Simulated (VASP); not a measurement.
Here is a VASP 6.6.1 calculation.

The input INCAR:

```
ALGO     = Normal         # electronic algorithm
EDIFF    = 1E-6           # SCF threshold, eV
ENCUT    = 1330           # plane-wave cutoff, eV
GGA_COMPAT= F            
ISIF     = 2              # what is computed and relaxed
ISMEAR   = 0              # smearing method
LASPH    = T              # aspherical terms in the spheres
LCHARG   = T              # write CHGCAR
LELF     = T              # ELF
LREAL    = F              # projectors in reciprocal space
LVHAR    = T            
LWAVE    = F              # write WAVECAR
NBANDS   = 16             # bands
NELM     = 120            # most SCF steps
PREC     = Accurate       # precision mode
SIGMA    = 0.02           # smearing width, eV
```

The input KPOINTS:

```
k-points
0
Gamma
  12 12 6
```

Contents of POSCAR:

```
BN
1.0
    2.5226742886      0.0000000000      0.0000000000
   -1.2613371443      2.1847000194      0.0000000000
    0.0000000000      0.0000000000      4.1744160602
B N
2 2
Direct
    0.6666666667      0.3333333333      0.9997116889
    0.3333333333      0.6666666667      0.4997116889
    0.6666666667      0.3333333333      0.6252883111
    0.3333333333      0.6666666667      0.1252883111
```

Potentials or basis: VASP PAW LDA potentials, release 64 (B_h, N_h).

Command:

```sh
$ cat potpaw_LDA.64/B_h/POTCAR potpaw_LDA.64/N_h/POTCAR > POTCAR
$ mpirun -np 1 vasp_std > vasp.out
```

Problem. Estimate the pressure.

Solution. 0.9 GPa.

Problem. Estimate the band gap on the k mesh.

Solution. 4.91 eV (least direct gap 8.28 eV).

Problem. Estimate the largest force.

Solution. 0.005 eV/Å.

Forces in eV/Å, atoms in the order of the input:
```
B    0.000  0.000 -0.005
B    0.000  0.000 -0.005
N    0.000  0.000  0.005
N    0.000  0.000  0.005
```

A k mesh can miss the band edges.

Run time: the LDA single point behind this (4 atoms in its input) took 58 s of wall time on one MPI rank of Intel Xeon Platinum 8488C (Sapphire Rapids). The host was shared with other jobs.
